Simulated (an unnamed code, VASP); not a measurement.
## Hg in VASP and in the unnamed code

```xyz
8
Lattice="5.3955 -3.6849 0.1598 5.3955 3.6849 0.1598 -2.0928 0.0000 5.7380" Properties=species:S:1:pos:R:3 pbc="T T T"
Hg    8.2886    0.0000    1.8222
Hg    0.4096    0.0000    4.2354
Hg    2.7782    0.0000    1.5778
Hg    5.9200    0.0000    4.4798
Hg    5.5293   -1.7705    1.6982
Hg    3.1689   -1.7705    4.3594
Hg    3.1689    1.7705    4.3594
Hg    5.5293    1.7705    1.6982
```

Alike in both runs: functional PBE; k mesh 4 × 4 × 4; occupations gaussian, width 0.1 eV; no spin polarisation.

The unnamed code relaxed the structure, and its values are those at the end. VASP's run is a single point on that final structure, the one shown.

|  | VASP | unnamed code |
| --- | --- | --- |
| version | VASP 6.6.1 | unnamed code |
| potentials or method | VASP PAW PBE potentials, release 64 (Hg) | scalar-relativistic, plane waves, PAW |
| plane-wave cutoff (eV) | 520 | 420 |
| valence electrons in the cell | 96 | 160 |

|  | VASP | unnamed code | unnamed code less VASP |
| --- | --- | --- | --- |
| gap on the k mesh at the Fermi level (eV) | none | none | - |
| pressure (GPa) | 0.1 | 0.0 | -0.12 |
| rms of the force components (eV/Å) | 0.011 | 0.011 | 0.0000 |

A gap of «none» marks a metal or a gap that the smearing closes. The functional is the same, so the differences come from potentials, cutoffs and numerics. VASP's potentials hold 96 valence electrons a cell and the unnamed code's 160, so a difference there can come from the potentials and not from the codes.

Spin-orbit coupling is off throughout.
